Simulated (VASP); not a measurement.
# RbScCl2 (R-3m) in VASP: notebook, part 2 of 2

VASP 6.6.1. The steps go on from the part before.

### 3 Single point, PBEsol, non-collinear spin, zero start, spin-orbit coupling

File INCAR:

```
ALGO = Normal ; EDIFF = 1E-6
ENCUT = 500 ; GGA = PS
GGA_COMPAT = False ; ISIF = 2
ISMEAR = -1 ; LASPH = True
LCHARG = True ; LMAXMIX = 4
LORBIT = 11 ; LORBMOM = True
LREAL = False ; LSORBIT = True
LVHAR = True ; LWAVE = False
MAGMOM = 0 0 0 0 0 0 0 0 0 0 0 0 ; NBANDS = 48
NELM = 200 ; PREC = Accurate
SIGMA = 0.1022
```

File KPOINTS:

```
k-points
0
Gamma
  5 5 5
```

File POSCAR:

```
RbScCl2
1.0
    1.9559750000      3.3878470000      0.0000000000
   -1.9559750000      3.3878470000      0.0000000000
    0.0000000000     -2.2585610000      7.7137900000
Rb Sc Cl
1 1 2
Direct
    0.0000000000      0.0000000000      0.0000000000
    0.5000000000      0.5000000000      0.5000000000
    0.2281100000      0.2281100000      0.6843300000
    0.7718900000      0.7718900000      0.3156700000
```

Potentials or basis: VASP PAW PBE potentials, release 64 (Rb_sv, Sc_sv, Cl).

On the command line:

```bash
$ cat potpaw_PBE.64/Rb_sv/POTCAR potpaw_PBE.64/Sc_sv/POTCAR potpaw_PBE.64/Cl/POTCAR > POTCAR
$ mpirun -np 1 vasp_ncl > vasp.out
```

OUTCAR:

```text
EDIFF = 1E-6
   ENCUT = 500
   GGA = PS
   ISIF = 2
   ISMEAR = -1
   LASPH = True
   LORBIT = 11
   LREAL = False
   LSORBIT = True
   NELM = 200
   PREC = Accurate

 ion  position               nearest neighbor table
   1  0.000  0.000  0.000-   3 3.32   4 3.32   4 3.32   4 3.32   3 3.32   3 3.32   2 4.47   2 4.47
                             2 4.47   2 4.47   2 4.47   2 4.47
   2  0.500  0.500  0.500-   3 2.67   4 2.67   3 2.67   3 2.67   4 2.67   4 2.67   1 4.47   1 4.47
                             1 4.47   1 4.47   1 4.47   1 4.47
   3  0.228  0.228  0.684-   2 2.67   2 2.67   2 2.67   1 3.32   1 3.32   1 3.32
   4  0.772  0.772  0.316-   2 2.67   2 2.67   2 2.67   1 3.32   1 3.32   1 3.32

  LATTYP: Found a trigonal (rhomboedric) cell.
 ALAT       =     8.0376415219
 COS(alpha) =     0.8815597462

  Lattice vectors:

 A1 = (   1.9559750000,   1.1292860000,   7.7137900000)
 A2 = (  -1.9559750000,   1.1292860000,   7.7137900000)
 A3 = (   0.0000000000,  -2.2585610000,   7.7137900000)

Analysis of symmetry for initial positions (statically):
=====================================================================
 Subroutine PRICEL returns:
 Original cell was already a primitive cell.

 Routine SETGRP: Setting up the symmetry group for a
 trigonal (rhombohedral) supercell.

 Subroutine GETGRP returns: Found 12 space group operations
 (whereof 12 operations were pure point group operations)
 out of a pool of 12 trial point group operations.

The static configuration has the point symmetry D_3d.

Analysis of symmetry for dynamics (positions and initial velocities):
=====================================================================
 Subroutine PRICEL returns:
 Original cell was already a primitive cell.

 Routine SETGRP: Setting up the symmetry group for a
 trigonal (rhombohedral) supercell.

 Subroutine GETGRP returns: Found 12 space group operations
 (whereof 12 operations were pure point group operations)
 out of a pool of 12 trial point group operations.

The dynamic configuration has the point symmetry D_3d.

Analysis of structural, dynamic, and magnetic symmetry:
=====================================================================
 Subroutine PRICEL returns:
 Original cell was already a primitive cell.

 Routine SETGRP: Setting up the symmetry group for a
 trigonal (rhombohedral) supercell.

 Subroutine GETGRP returns: Found 12 space group operations
 (whereof 12 operations were pure point group operations)
 out of a pool of 12 trial point group operations.

The overall configuration has the point symmetry D_3d.

 Subroutine INISYM returns: Found 12 space group operations
 (whereof 12 operations are pure point group operations),
 and found     1 'primitive' translations

----------------------------------------------------------------------------------------

                                     Primitive cell

  volume of cell :     102.2315

  direct lattice vectors                    reciprocal lattice vectors
     1.955975000  3.387847000  0.000000000     0.255626989  0.147586358  0.043212583
[... 1082 lines left out ...]
  Total       -1.1867899     -1.1867891     -0.4849866      0.0000000     -0.0000002      0.0000000
  in kB      -18.5994249    -18.5994130     -7.6007317      0.0000000     -0.0000036      0.0000000
  external PRESSURE =     -14.9331899 kB  Pullay stress =       0.0000000 kB

 VOLUME and BASIS-vectors are now :
 -----------------------------------------------------------------------------
  energy-cutoff  :      500.00
  volume of cell :      102.23
      direct lattice vectors                 reciprocal lattice vectors
     1.955975000  3.387847000  0.000000000     0.255626989  0.147586358  0.043212583
    -1.955975000  3.387847000  0.000000000    -0.255626989  0.147586358  0.043212583
     0.000000000 -2.258561000  7.713790000     0.000000000  0.000000000  0.129637960

 POSITION                                       TOTAL-FORCE (eV/Angst)
 -----------------------------------------------------------------------------------
      0.00000      0.00000      0.00000        -0.000000     -0.000000      0.000000
      0.00000      2.25857      3.85690         0.000000     -0.000000      0.000000
      0.00000      0.00000      5.27878        -0.000000      0.000000      0.017186
      0.00000      4.51713      2.43501        -0.000000     -0.000000     -0.017186
 -----------------------------------------------------------------------------------
    total drift:                               -0.000000     -0.000000      0.000000

  FREE ENERGIE OF THE ION-ELECTRON SYSTEM (eV)
  ---------------------------------------------------
  free  energy   TOTEN  =       -17.0231112715 eV

  energy  without entropy=      -16.8958943520  energy(sigma->0) =      -16.95950281

 orbital moment (x)

 # of ion     p       d       tot
 ----------------------------------------
  1        -0.000  -0.000  -0.000
  2        -0.000   0.000   0.000
  3         0.000   0.000   0.000
  4         0.000   0.000   0.000
 ----------------------------------------
            0.000   0.000   0.000

 orbital moment (y)

 # of ion     p       d       tot
 ----------------------------------------
  1        -0.000  -0.000  -0.000
  2         0.000  -0.000  -0.000
  3         0.000   0.000   0.000
  4        -0.000   0.000  -0.000
 ----------------------------------------
           -0.000  -0.000  -0.000

 orbital moment (z)

 # of ion     p       d       tot
 ----------------------------------------
  1         0.000  -0.000  -0.000
  2         0.000  -0.000  -0.000
  3         0.000   0.000   0.000
  4         0.000   0.000   0.000
 ----------------------------------------
            0.000  -0.000  -0.000

 Spin-Orbit-Coupling matrix elements

 Ion:    1  E_soc:     -0.0537410
 l=   1
     0.0000000    -0.0089164    -0.0090255
    -0.0089164     0.0000000    -0.0089164
    -0.0090255    -0.0089164     0.0000000
 l=   2
     0.0000000    -0.0000012     0.0000000    -0.0000012    -0.0000011
    -0.0000012     0.0000000    -0.0000025    -0.0000011    -0.0000012
     0.0000000    -0.0000025     0.0000000    -0.0000025     0.0000000
    -0.0000012    -0.0000011    -0.0000025     0.0000000    -0.0000012
    -0.0000011    -0.0000012     0.0000000    -0.0000012     0.0000000
 l=   3
     0.0000000     0.0000000     0.0000000     0.0000000     0.0000000     0.0000000     0.0000000
     0.0000000     0.0000000     0.0000000     0.0000000     0.0000000     0.0000000     0.0000000
     0.0000000     0.0000000     0.0000000     0.0000000     0.0000000     0.0000000     0.0000000
     0.0000000     0.0000000     0.0000000     0.0000000     0.0000000     0.0000000     0.0000000
[... 49 lines left out ...]
 l=   2
     0.0000000     0.0000000     0.0000000     0.0000000     0.0000000
     0.0000000     0.0000000     0.0000000     0.0000000     0.0000000
     0.0000000     0.0000000     0.0000000     0.0000000     0.0000000
     0.0000000     0.0000000     0.0000000     0.0000000     0.0000000
     0.0000000     0.0000000     0.0000000     0.0000000     0.0000000
 l=   3
     0.0000000     0.0000000     0.0000000     0.0000000     0.0000000     0.0000000     0.0000000
     0.0000000     0.0000000     0.0000000     0.0000000     0.0000000     0.0000000     0.0000000
     0.0000000     0.0000000     0.0000000     0.0000000     0.0000000     0.0000000     0.0000000
     0.0000000     0.0000000     0.0000000     0.0000000     0.0000000     0.0000000     0.0000000
     0.0000000     0.0000000     0.0000000     0.0000000     0.0000000     0.0000000     0.0000000
     0.0000000     0.0000000     0.0000000     0.0000000     0.0000000     0.0000000     0.0000000
     0.0000000     0.0000000     0.0000000     0.0000000     0.0000000     0.0000000     0.0000000

 total charge

# of ion       s       p       d       tot
------------------------------------------
    1        1.957   5.320   0.045   7.322
    2        2.121   6.064   1.232   9.416
    3        1.585   3.505   0.000   5.090
    4        1.585   3.505   0.000   5.090
--------------------------------------------------
tot          7.247  18.394   1.277  26.918

 magnetization (x)

# of ion       s       p       d       tot
------------------------------------------
    1        0.000   0.000   0.000   0.000
    2       -0.000  -0.000   0.000  -0.000
    3        0.000   0.000   0.000   0.000
    4        0.000   0.000   0.000   0.000
--------------------------------------------------
tot          0.000   0.000   0.000   0.000

 magnetization (y)

# of ion       s       p       d       tot
------------------------------------------
    1        0.000   0.000  -0.000   0.000
    2        0.000  -0.000   0.000   0.000
    3        0.000   0.000   0.000   0.000
    4        0.000   0.000   0.000   0.000
--------------------------------------------------
tot          0.000  -0.000   0.000   0.000

 magnetization (z)

# of ion       s       p       d       tot
------------------------------------------
    1        0.000   0.000   0.000   0.000
    2        0.000   0.000   0.000   0.000
    3        0.000   0.000   0.000   0.000
    4        0.000   0.000   0.000   0.000
--------------------------------------------------
tot          0.000   0.000   0.000   0.000
```

Run time: 6.4 min. Hardware: 1 thread of Intel Xeon 8481C, shared host; peak memory 0.5 GiB.

Results:

| Quantity | Value |
| --- | --- |
| Free energy | -17.0231 eV |
| Pressure | -1.5 GPa |
| Largest force | 0.017 eV/Å |
| Net moment | 0.00 μB per cell |
| Valence electrons inside the program's atomic spheres | Rb 7.32; Sc 9.42; Cl 5.09 |

Forces in eV/Å, atoms in the order of the input:
```
Rb   0.000  0.000  0.000
Sc   0.000  0.000  0.000
Cl   0.000  0.000  0.017
Cl   0.000  0.000 -0.017
```

Stress tensor (GPa, compression positive):
```
-1.86  0.00  0.00
 0.00 -1.86  0.00
 0.00  0.00 -0.76
```

Moments on the atoms (μB; x, y, z):
```
Rb  0.00 0.00 0.00
Sc  0.00 0.00 0.00
Cl  0.00 0.00 0.00
Cl  0.00 0.00 0.00
```

Caveat: the k points lie up to 0.37 Å⁻¹ apart; the PAW data sets were made with another functional, which shifts forces and pressure a little.
